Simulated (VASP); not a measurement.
# Ca6H2O7 in VASP: single point with PBE

Aim: the single point of Ca6H2O7 with PBE.

Program: VASP 6.6.1. These are calculated values, not measurements. Logs are shortened: lines on timing, memory, paths and dates and some standing lists are left out, and cuts for length are marked.

**1. The cell of the first run**

The cell holds a slab with vacuum, 30 atoms: a = 6.832 Å, b = 6.832 Å, c = 23.566 Å, α = 90.00°, β = 90.00°, γ = 90.00°.

**2. Single point, PBE**

Input file INCAR:

```
PREC     = Accurate       # precision mode
ENCUT    = 520            # plane-wave cutoff, eV
EDIFF    = 1E-6           # SCF threshold, eV
ISMEAR   = 0              # smearing method
SIGMA    = 0.05           # smearing width, eV
LREAL    = Auto         
LASPH    = T              # aspherical terms in the spheres
NELM     = 60             # most SCF steps
ALGO     = Normal         # electronic algorithm
ISIF     = 2              # what is computed and relaxed
LWAVE    = F              # write WAVECAR
LCHARG   = F              # write CHGCAR
LDIPOL   = T            
IDIPOL   = 3            
DIPOL    = 0.5 0.5 0.479
GGA      = PE             # functional
NBANDS   = 125            # bands
```

Input file KPOINTS:

```
regular mesh
0
Gamma
  2 2 1
```

Input file POSCAR:

```
Ca6H2O7
1.0
    6.8319512876      0.0000000000      0.0000000000
    0.0000000000      6.8319512876      0.0000000000
    0.0000000000      0.0000000000     23.5663190842
Ca O H
12 14 4
Direct
    0.2500000000      0.2500000000      0.3394675245
    0.2500000000      0.7500000000      0.3394675245
    0.7500000000      0.2500000000      0.3394675245
    0.7500000000      0.7500000000      0.3394675245
    0.5001900902      0.5007794331      0.4404432168
    0.5002729556     -0.0004015951      0.4396924461
    0.0001279147      0.4999885037      0.4395705041
   -0.0000177022      0.0002489313      0.4401697450
    0.7512127579      0.7515001226      0.5416882624
    0.7521327790      0.2521134069      0.5438576725
    0.2513939071      0.7532365160      0.5443814946
    0.2511000800      0.2498728603      0.5406682722
    0.5000000000      0.5000000000      0.3394675245
    0.5000000000      0.0000000000      0.3394675245
    0.0000000000      0.5000000000      0.3394675245
    0.0000000000      0.0000000000      0.3394675245
    0.7505846197      0.7501049165      0.4407868205
    0.7488714110      0.2498269963      0.4400526173
    0.2492776922      0.7498094143      0.4402076633
    0.2510089617      0.2501117338      0.4405491786
    0.0000838009      0.0034204357      0.5379268437
   -0.0030074096      0.4908153035      0.5409489565
    0.4956830613     -0.0071936643      0.5420122347
    0.4995672955      0.5029647625      0.5388780998
    0.0530562758      0.6595991278      0.6322443175
    0.5950880105      1.1424238719      0.6354311462
    0.0738725876      0.5843654676      0.6665482198
    0.0217723535      0.5600662263      0.5976917346
    0.6421462906      1.0569755098      0.6652640535
    0.5417187047      1.0545456407      0.6019403862
```

Potentials or basis: VASP PAW PBE potentials, release 64 (Ca_sv, O, H).

Launch:

```sh
$ cat potpaw_PBE.64/Ca_sv/POTCAR potpaw_PBE.64/O/POTCAR potpaw_PBE.64/H/POTCAR > POTCAR
$ mpirun -np 1 vasp_std > vasp.out
```

OUTCAR:

```text
PREC = Accurate
   ENCUT = 520
   EDIFF = 1E-6
   ISMEAR = 0
   LREAL = Auto
   LASPH = T
   NELM = 60
   ISIF = 2
   GGA = PE

 ion  position               nearest neighbor table
   1  0.250  0.250  0.339-  20 2.38  14 2.42  15 2.42  16 2.42  13 2.42
   2  0.250  0.750  0.339-  19 2.37  14 2.42  15 2.42  16 2.42  13 2.42
   3  0.750  0.250  0.339-  18 2.37  14 2.42  15 2.42  16 2.42  13 2.42
   4  0.750  0.750  0.339-  17 2.39  14 2.42  15 2.42  16 2.42  13 2.42
   5  0.500  0.501  0.440-  24 2.32  13 2.38  18 2.41  17 2.41  20 2.41  19 2.42
   6  0.500  1.000  0.440-  14 2.36  18 2.41  23 2.41  20 2.41  17 2.41  19 2.42
   7  0.000  0.500  0.440-  15 2.36  22 2.39  19 2.41  17 2.41  20 2.42  18 2.42
   8  1.000  0.000  0.440-  21 2.30  16 2.37  17 2.41  19 2.41  18 2.42  20 2.42
   9  0.751  0.752  0.542-  17 2.38  23 2.40  24 2.42  21 2.42  22 2.45
  10  0.752  0.252  0.544-  22 2.34  21 2.40  24 2.43  18 2.45  23 2.49  26 2.52
  11  0.251  0.753  0.544-  23 2.34  24 2.41  21 2.43  19 2.46  22 2.50  25 2.56
  12  0.251  0.250  0.541-  20 2.36  22 2.39  21 2.40  24 2.42  23 2.42
  13  0.500  0.500  0.339-   5 2.38   2 2.42   3 2.42   4 2.42   1 2.42
  14  0.500  0.000  0.339-   6 2.36   2 2.42   3 2.42   4 2.42   1 2.42
  15  0.000  0.500  0.339-   7 2.36   2 2.42   3 2.42   4 2.42   1 2.42
  16  0.000  0.000  0.339-   8 2.37   2 2.42   3 2.42   4 2.42   1 2.42
  17  0.751  0.750  0.441-   9 2.38   4 2.39   8 2.41   7 2.41   5 2.41   6 2.41
  18  0.749  0.250  0.440-   3 2.37   6 2.41   5 2.41   8 2.42   7 2.42  10 2.45
  19  0.249  0.750  0.440-   2 2.37   7 2.41   8 2.41   5 2.42   6 2.42  11 2.46
  20  0.251  0.250  0.441-  12 2.36   1 2.38   6 2.41   5 2.41   7 2.42   8 2.42
  21  0.000  0.003  0.538-   8 2.30  10 2.40  12 2.40   9 2.42  11 2.43
  22  0.997  0.491  0.541-  10 2.34   7 2.39  12 2.39   9 2.45  11 2.50
  23  0.496  0.993  0.542-  11 2.34   9 2.40   6 2.41  12 2.42  10 2.49
  24  0.500  0.503  0.539-   5 2.32  11 2.41   9 2.42  12 2.42  10 2.43
  25  0.053  0.660  0.632-  27 0.97  28 1.08  11 2.56
  26  0.595  0.142  0.635-  29 0.97  30 1.06  10 2.52
  27  0.074  0.584  0.667-  25 0.97
  28  0.022  0.560  0.598-  25 1.08
  29  0.642  0.057  0.665-  26 0.97
  30  0.542  0.055  0.602-  26 1.06

  LATTYP: Found a simple tetragonal cell.
 ALAT       =     6.8319512876
 C/A-ratio  =     3.4494272708

  Lattice vectors:

 A1 = (   6.8319512876,   0.0000000000,   0.0000000000)
 A2 = (   0.0000000000,   6.8319512876,   0.0000000000)
 A3 = (   0.0000000000,   0.0000000000,  23.5663190842)

Analysis of symmetry for initial positions (statically):
=====================================================================
 Subroutine PRICEL returns:
 Original cell was already a primitive cell.

 Routine SETGRP: Setting up the symmetry group for a
 simple tetragonal supercell.

 Subroutine GETGRP returns: Found  1 space group operations
 (whereof  1 operations were pure point group operations)
 out of a pool of 16 trial point group operations.

The static configuration has the point symmetry C_1 .

Analysis of symmetry for dynamics (positions and initial velocities):
=====================================================================
 Subroutine PRICEL returns:
 Original cell was already a primitive cell.

 Routine SETGRP: Setting up the symmetry group for a
 simple tetragonal supercell.

 Subroutine GETGRP returns: Found  1 space group operations
 (whereof  1 operations were pure point group operations)
 out of a pool of 16 trial point group operations.

The dynamic configuration has the point symmetry C_1 .

 Subroutine INISYM returns: Found  1 space group operations
 (whereof  1 operations are pure point group operations),
 and found     1 'primitive' translations

----------------------------------------------------------------------------------------

                                     Primitive cell

  volume of cell :    1099.9711

  direct lattice vectors                    reciprocal lattice vectors
     6.831951288  0.000000000  0.000000000     0.146371067  0.000000000  0.000000000
     0.000000000  6.831951288  0.000000000     0.000000000  0.146371067  0.000000000
     0.000000000  0.000000000 23.566319084     0.000000000  0.000000000  0.042433441

  length of vectors
     6.831951288  6.831951288 23.566319084     0.146371067  0.146371067  0.042433441

  position of ions in fractional coordinates (direct lattice)
     0.250000000  0.250000000  0.339467525
     0.250000000  0.750000000  0.339467525
     0.750000000  0.250000000  0.339467525
     0.750000000  0.750000000  0.339467525
     0.500190090  0.500779433  0.440443217
     0.500272956  0.999598405  0.439692446
[... 71 lines left out ...]
     0.000000000  0.000000000  0.042433441     0.000000000  0.000000000  1.000000000

  Length of vectors
     0.073185534  0.073185534  0.042433441

  Shift w.r.t. Gamma in fractional coordinates (k-lattice)
     0.000000000  0.000000000  0.000000000

 Subroutine IBZKPT returns following result:
 ===========================================

 Found      4 irreducible k-points:

 Following reciprocal coordinates:
            Coordinates               Weight
  0.000000  0.000000  0.000000      1.000000
  0.500000  0.000000  0.000000      1.000000
  0.000000  0.500000  0.000000      1.000000
  0.500000  0.500000  0.000000      1.000000
   k-points           NKPTS =      4   k-points in BZ     NKDIM =      4   number of bands    NBANDS=    125
   number of dos      NEDOS =    301   number of ions     NIONS =     30
   total plane-waves  NPLWV = 524880
   dimension x,y,z NGX =    54 NGY =   54 NGZ =  180
   dimension x,y,z NGXF=   108 NGYF=  108 NGZF=  360
   ions per type =              12  14   4
   NGX,Y,Z   is equivalent  to a cutoff of  13.14, 13.14, 12.70 a.u.
   NGXF,Y,Z  is equivalent  to a cutoff of  26.28, 26.28, 25.40 a.u.
 SYSTEM =  unknown system
   PREC   = accura    normal or accurate (medium, high low for compatibility)
   ISTART =      0    job   : 0-new  1-cont  2-samecut
   ICHARG =      2    charge: 1-file 2-atom 10-const
   ISPIN  =      1    spin polarized calculation?
   LNONCOLLINEAR =      F non collinear calculations
   LSORBIT =      F    spin-orbit coupling
   LASPH  =      T    aspherical Exc in radial PAW
   ENCUT  =  520.0 eV  38.22 Ry    6.18 a.u.  12.70 12.70 43.82*2*pi/ulx,y,z
   NELM   =     60;   NELMIN=  2; NELMDL= -5     # of ELM steps
   EDIFF  = 0.1E-05   stopping-criterion for ELM
   LREAL  =      T    real-space projection
   EDIFFG = 0.1E-04   stopping-criterion for IOM
   NSW    =      0    number of steps for IOM
   IBRION =     -1    ionic relax: 0-MD 1-quasi-New 2-CG
   NFREE  =      0    steps in history (QN), initial steepest desc. (CG)
   ISIF   =      2    stress and relaxation
   ISYM   =      2    0-nonsym 1-usesym 2-fastsym
   POTIM  = 0.5000    time-step for ionic-motion
   TEBEG  =    0.0;   TEEND  =   0.0 temperature during run
   PSTRESS=    0.0 pullay stress
   NELECT =     208.0000    total number of electrons
   NUPDOWN=      -1.0000    fix difference up-down
   EMIN   =  10.00;   EMAX   =-10.00  energy-range for DOS
   EFERMI =   0.00;   METHOD = LEGACY
   ISMEAR =     0;   SIGMA  =   0.05  broadening in eV -4-tet -1-fermi 0-gaus
   EFERMI_NEDOS =   21; number of points for ismear=-14 and -15
   IALGO  =     38    algorithm
   IMIX   =      4    mixing-type and parameters
     AMIX     =   0.40;   BMIX     =  1.00
     AMIX_MAG =   1.60;   BMIX_MAG =  1.00
  volume/ion in A,a.u.               =      36.67       247.43
  Fermi-wavevector in a.u.,A,eV,Ry     =   0.939656  1.775692 12.013308  0.882953
  Thomas-Fermi vector in A             =   2.066990
   LORBIT       =      0    0 simple, 1 ext, 2 COOP (PROOUT), +10 PAW based schemes
   GGA     = PE    functional components
   LHFCALC =     F    Hartree Fock is set to
   AEXX    =    0.0000 exact exchange contribution
   IVDW    =     0    specifies the selected vdW correction
   LEPSILON=     F    determine dielectric tensor
   LRPA    =     F    only Hartree local field effects (RPA)
 non-spin polarized calculation
 Gauss-broadening in eV      SIGMA  =   0.05
  energy-cutoff  :      520.00
  volume of cell :     1099.97
 maximum number of plane-waves:     29663
 NGX is ok and might be reduce to    54

 dipolmoment           0.000000      0.000000     -0.001046 electrons x Angstroem

 number of electron     208.0000013 magnetization

 dipolmoment           0.000000      0.000000      0.061558 electrons x Angstroem

 Free energy of the ion-electron system (eV)
  ---------------------------------------------------
  ext. energy  EPLUGINS =         0.00000000
  ---------------------------------------------------
  free energy    TOTEN  =      -179.73429874 eV

  energy without entropy =     -179.73429874  energy(sigma->0) =     -179.73429874

 E-fermi :  -1.8136     XC(G=0):  -4.1319

 val. band max:       -2.0539381488   @ k =   0.0000   0.0000   0.0000
 cond. band min:       0.8799160514   @ k =   0.0000   0.0000   0.0000
 fundamental gap:      2.9338542002
 Fermi energy:        -1.8136352732

 k-point     1 :       0.0000    0.0000    0.0000
  band No.  band energies     occupation
      1     -40.4536      2.00000
      2     -40.3958      2.00000
      3     -40.2552      2.00000
      4     -40.2284      2.00000
      5     -40.2089      2.00000
      6     -40.2021      2.00000
[... 465 lines left out ...]
    115       3.1146      0.00000
    116       3.2021      0.00000
 [bands above 116 left out]

------------------------ aborting loop because EDIFF is reached ----------------------------------------

 vacuum level on the upper side and lower side of the slab       (xc-potential included)         0.111        -0.122

  FORCE on cell =-STRESS in cart. coord.  units (eV):
  Direction    XX          YY          ZZ          XY          YZ          ZX
  --------------------------------------------------------------------------------------
  -------------------------------------------------------------------------------------
  Total       -8.3224318     -7.0847244      0.8983673      0.3278894     -0.0713224      0.0410911
  in kB      -12.1221471    -10.3193483      1.3085287      0.4775916     -0.1038856      0.0598518
  external PRESSURE =      -7.0443222 kB  Pullay stress =       0.0000000 kB

 VOLUME and BASIS-vectors are now :
 -----------------------------------------------------------------------------
  energy-cutoff  :      520.00
  volume of cell :     1099.97
      direct lattice vectors                 reciprocal lattice vectors
     6.831951288  0.000000000  0.000000000     0.146371067  0.000000000  0.000000000
     0.000000000  6.831951288  0.000000000     0.000000000  0.146371067  0.000000000
     0.000000000  0.000000000 23.566319084     0.000000000  0.000000000  0.042433441

 POSITION                                       TOTAL-FORCE (eV/Angst)
 -----------------------------------------------------------------------------------
      1.70799      1.70799      8.00000         0.020707      0.003586     -0.121705
      1.70799      5.12396      8.00000        -0.001738     -0.002317     -0.099209
      5.12396      1.70799      8.00000        -0.019667      0.002312     -0.099786
      5.12396      5.12396      8.00000         0.002913     -0.001199     -0.122253
      3.41727      3.42130     10.37963        -0.000175      0.000627     -0.010512
      3.41784      6.82921     10.36193        -0.000535     -0.001429      0.008299
[... 22 lines left out ...]
      4.38711      0.38925     15.67782         0.039149     -0.042237      0.092560
      3.70100      0.37265     14.18552        -0.036135     -0.024311     -0.075678
 -----------------------------------------------------------------------------------
    total drift:                               -0.001212      0.000013     -0.002458

  FREE ENERGIE OF THE ION-ELECTRON SYSTEM (eV)
  ---------------------------------------------------
  free  energy   TOTEN  =      -179.7342987409 eV

  energy  without entropy=     -179.7342987409  energy(sigma->0) =     -179.73429874

 vacuum level on the upper side and lower side of the slab         2.307         2.068
```

It took 72 min on 1 thread of Intel Xeon 8259CL, shared host; peak memory 1.2 GiB.

What came out:

```
Free energy            : -179.7343 eV
Largest force          : 0.124 eV/Å
Band gap on the k mesh : 2.93 eV
```

Forces in eV/Å, atoms in the order of the input:
```
Ca   0.021  0.004 -0.122
Ca  -0.002 -0.002 -0.099
Ca  -0.020  0.002 -0.100
Ca   0.003 -0.001 -0.122
Ca   0.000  0.001 -0.011
Ca  -0.001 -0.001  0.008
Ca  -0.001  0.001  0.003
Ca   0.000 -0.001 -0.008
Ca   0.005  0.001  0.031
Ca  -0.008 -0.002  0.021
Ca  -0.002  0.003  0.016
Ca   0.005 -0.003  0.031
O    0.002  0.016  0.010
O   -0.001 -0.016  0.109
O   -0.003 -0.005  0.101
O    0.000  0.005 -0.010
O    0.000  0.000  0.000
O   -0.001  0.001  0.006
O    0.000  0.001  0.006
O    0.002  0.000 -0.002
O    0.001 -0.004  0.029
O    0.012  0.014  0.034
O    0.008  0.008  0.035
O   -0.002  0.000  0.032
O   -0.007  0.045 -0.030
O   -0.009  0.060 -0.017
H    0.015 -0.033  0.100
H   -0.023 -0.027 -0.069
H    0.039 -0.042  0.093
H   -0.036 -0.024 -0.076
```

Levels at points of the mesh, in eV from the valence-band top:
```
           k point  band 102  band 103  band 104  band 105  band 106  band 107
(0.00, 0.00, 0.00)     -0.16     -0.01      0.00      2.93      3.17      3.75
(0.50, 0.00, 0.00)     -0.52     -0.35     -0.32      3.73      3.76      3.87
(0.00, 0.50, 0.00)     -0.52     -0.35     -0.33      3.74      3.76      3.89
(0.50, 0.50, 0.00)     -0.36     -0.33     -0.31      4.24      4.32      4.44
```

Caveat: the k points lie up to 0.46 Å⁻¹ apart.
